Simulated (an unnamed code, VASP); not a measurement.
## Mn in VASP and in the unnamed code

```
CELL_PARAMETERS angstrom
-1.39751 1.39751 1.39751
1.39751 -1.39751 1.39751
1.39751 1.39751 -1.39751
ATOMIC_POSITIONS crystal
Mn 0.00000 0.00000 0.00000
```

Alike in both runs: task single point; functional PBE; k mesh 26 × 26 × 26; occupations fermi-dirac, width 0.05 eV; collinear spin.

|  | VASP | unnamed code |
| --- | --- | --- |
| version | VASP 6.6.1 | unnamed code |
| potentials or method | VASP PAW PBE potentials, release 64 (Mn_pv) | plane waves (420 eV) with PAW, scalar-relativistic |
| plane-wave cutoff (eV) | 520 | 420 |
| valence electrons in the cell | 13 | 15 |

```csv
,VASP,unnamed code,unnamed code less VASP
net moment per atom (μB),0.86,0.84,-0.015
size of the moment on the site where the two differ most (μB),0.86,0.84,-0.018
```

Site moments also hang on the region over which each program counts them. VASP's potentials hold 13 valence electrons a cell and the unnamed code's 15, so a difference there can come from the potentials and not from the codes.

Cost of the runs:

|  | VASP | unnamed code |
| --- | --- | --- |
| wall time | not given | 27 s |
| run on | 1 core | 1 thread |
| processor | Intel Xeon 6975P-C (Granite Rapids) | Intel Xeon Platinum 8259CL (Skylake/Cascade Lake) |
| launch command | `mpirun -np 1 vasp_std > vasp.out` | `dft run input.yaml --threads 1 --pin off --max-ram 3584MiB --backend cpu --events-out ev --progress --plain --runs-dir out` |

Each run was timed once on a host shared with other jobs, which can slow it. A run may also have computed things that aren't shown. The unnamed code was a development build.
